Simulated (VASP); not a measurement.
Here is a VASP 6.6.1 calculation.

INCAR

```
SYSTEM = SnO
PREC = Accurate
ENCUT = 600
EDIFF = 1E-6
ISMEAR = -1
SIGMA = 0.05
LREAL = .False.
LASPH = .True.
NELM = 60
ALGO = Normal
ISIF = 3
LWAVE = .False.
LCHARG = .False.
GGA = PS
IBRION = 2
NSW = 80
EDIFFG = -0.02
PSTRESS = 50.0
```

The input KPOINTS:

```
Automatic mesh
0
Gamma
  7 7 6
  0 0 0
```

The input POSCAR:

```
SnO
1.0
    3.8136952200      0.0000000000      0.0000000000
    0.0000000000      3.8136952200      0.0000000000
    0.0000000000      0.0000000000      4.8869133000
Sn O
2 2
Direct
    0.5000000000      0.0000000000      0.7646261400
    0.0000000000      0.5000000000      0.2353738600
    0.0000000000      0.0000000000      0.0000000000
    0.5000000000      0.5000000000      0.0000000000
```

Potentials or basis: VASP PAW PBE potentials, release 64 (Sn_d, O).

Run with:

```sh
$ cat potpaw_PBE.64/Sn_d/POTCAR potpaw_PBE.64/O/POTCAR > POTCAR
$ mpirun -np 1 vasp_std > vasp.out
```

**Question.** Predict the space group after relaxing (to 0.1 Å).

**Answer.** P4/nmm (No. 129).

**Question.** Estimate the relaxed cell.

**Answer.** a = 3.742 Å, b = 3.742 Å, c = 4.427 Å, α = 90.00°, β = 90.00°, γ = 90.00°.

**Question.** What does it give for the relaxed volume?

**Answer.** 15.50 Å³/atom.

Final structure:
```
Sn O
1.0
     3.74210    0.00000    0.00000
     0.00000    3.74210    0.00000
     0.00000    0.00000    4.42738
Sn O
2 2
Direct
  0.50000 0.00000 0.73805
  0.00000 0.50000 0.26195
  0.00000 0.00000 0.00000
  0.50000 0.50000 0.00000
```

Caveat: the cell is relaxed towards a set pressure, so the run minimises the enthalpy, not the energy; the PAW data sets were made with another functional, which shifts forces and pressure a little.

Time and hardware: the PBEsol cell relaxation behind this (4 atoms in its input) took 3.7 min on one MPI rank of Intel Xeon 6975P-C (Granite Rapids). The host was shared with other jobs.
